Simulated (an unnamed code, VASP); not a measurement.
**Ca2TiAlC6N6 in VASP and in the unnamed code**

The input INCAR:

```
SYSTEM = Ca2TiAlC6N6
PREC = Accurate
ENCUT = 600
EDIFF = 1E-6
ISMEAR = 0
SIGMA = 0.1
LREAL = Auto
LASPH = .True.
NELM = 150
ALGO = Normal
ISIF = 3
LWAVE = .False.
LCHARG = .False.
ISPIN = 2
MAGMOM = 0 0 1 0 0 0 0 0 0 0 0 0 0 0 0 0
LORBIT = 11
LMAXMIX = 4
GGA = PE
IBRION = 2
NSW = 90
EDIFFG = -0.04
KPAR = 2
```

The input KPOINTS:

```
Automatic mesh
0
Gamma
  4 4 4
  0 0 0
```

Contents of POSCAR:

```
Ca2TiAlC6N6
1.0
    0.0000000000      5.0750000000      5.0750000000
    5.0750000000      0.0000000000      5.0750000000
    5.0750000000      5.0750000000      0.0000000000
Ca Ti Al C N
2 1 1 6 6
Direct
    0.2500000000      0.2500000000      0.2500000000
    0.7500000000      0.7500000000      0.7500000000
    0.5000000000      0.5000000000      0.5000000000
    0.0000000000      0.0000000000      0.0000000000
    0.8152709400      0.1847290600      0.1847290600
    0.1847290600      0.8152709400      0.1847290600
    0.1847290600      0.1847290600      0.8152709400
    0.1847290600      0.8152709400      0.8152709400
    0.8152709400      0.1847290600      0.8152709400
    0.8152709400      0.8152709400      0.1847290600
    0.7000000000      0.3000000000      0.3000000000
    0.3000000000      0.7000000000      0.3000000000
    0.3000000000      0.3000000000      0.7000000000
    0.3000000000      0.7000000000      0.7000000000
    0.7000000000      0.3000000000      0.7000000000
    0.7000000000      0.7000000000      0.3000000000
```

Input for the unnamed code:

```yaml
crystal:
  lattice:
    - [0.0, 5.075, 5.075]
    - [5.075, 0.0, 5.075]
    - [5.075, 5.075, 0.0]
  atoms:
    - { symbol: Ca, position: [0.25, 0.25, 0.25] }
    - { symbol: Ca, position: [0.75, 0.75, 0.75] }
    - { symbol: Ti, position: [0.5, 0.5, 0.5], spin: 1.0 }
    - { symbol: Al, position: [0.0, 0.0, 0.0] }
    - { symbol: C, position: [0.81527094, 0.18472906, 0.18472906] }
    - { symbol: C, position: [0.18472906, 0.81527094, 0.18472906] }
    - { symbol: C, position: [0.18472906, 0.18472906, 0.81527094] }
    - { symbol: C, position: [0.18472906, 0.81527094, 0.81527094] }
    - { symbol: C, position: [0.81527094, 0.18472906, 0.81527094] }
    - { symbol: C, position: [0.81527094, 0.81527094, 0.18472906] }
    - { symbol: "N", position: [0.7, 0.3, 0.3] }
    - { symbol: "N", position: [0.3, 0.7, 0.3] }
    - { symbol: "N", position: [0.3, 0.3, 0.7] }
    - { symbol: "N", position: [0.3, 0.7, 0.7] }
    - { symbol: "N", position: [0.7, 0.3, 0.7] }
    - { symbol: "N", position: [0.7, 0.7, 0.3] }
basis:
  ecutwfc: 420
kpoints:
  mp_grid: { grid: [4, 4, 4] }
hamiltonian:
  xc: pbe
scf:
  occupations: { method: gaussian, width: 0.1 }
  lower_state_search: "off"
output:
  forces: true
  stress: true
  eigenvalues: true
  populations: true
magnetization:
  spin_polarized: true
relax:
  adjacent_minimum: "off"
  f_tol: 0.04
  max_steps: 70
  cell: { stress_tol: 0.4 }
```

Alike in both runs: task relaxation of cell and atoms; functional PBE; k mesh 4 × 4 × 4; occupations gaussian, width 0.1 eV; collinear spin.

|  | VASP | unnamed code |
| --- | --- | --- |
| version | VASP 6.6.1 | unnamed code |
| potentials or method | VASP PAW PBE potentials, release 64 (Ca_sv, Ti_sv, Al, C, N) | scalar-relativistic, plane waves, PAW |
| plane-wave cutoff (eV) | 600 | 420 |
| valence electrons in the cell | 89 | 89 |

|  | VASP | unnamed code | unnamed code less VASP |
| --- | --- | --- | --- |
| gap on the k mesh at the Fermi level, each at its own relaxed structure (eV) | none | none | - |
| net moment per atom (μB) | 0.00 | 0.00 | 0.000 |
| relaxed volume (Å³/atom) | 18.21 | 18.26 | +0.049 |
| relaxed length of the cell vector where the two differ most in proportion (Å) | 7.441 | 7.448 | +0.0067 |

A gap of «none» marks a metal or a gap that the smearing closes. The unnamed code's warnings: seeded moment not kept.

Noted on VASP's run: the standard files for N, O and F lose accuracy on very short bonds.

Cost of the runs:

- unnamed code: 125 s of wall time on 1 thread of an Intel Xeon 6975P-C (Granite Rapids), started by `dft run input.yaml --threads 1 --pin off --max-ram 2560MiB --backend cpu --events-out ev --progress --plain --runs-dir out`.

Each run was timed once on a host shared with other jobs, which can slow it. The unnamed code's time covers its whole relaxation, of 9 steps. The unnamed code was a development build. These times show the scale of the cost.
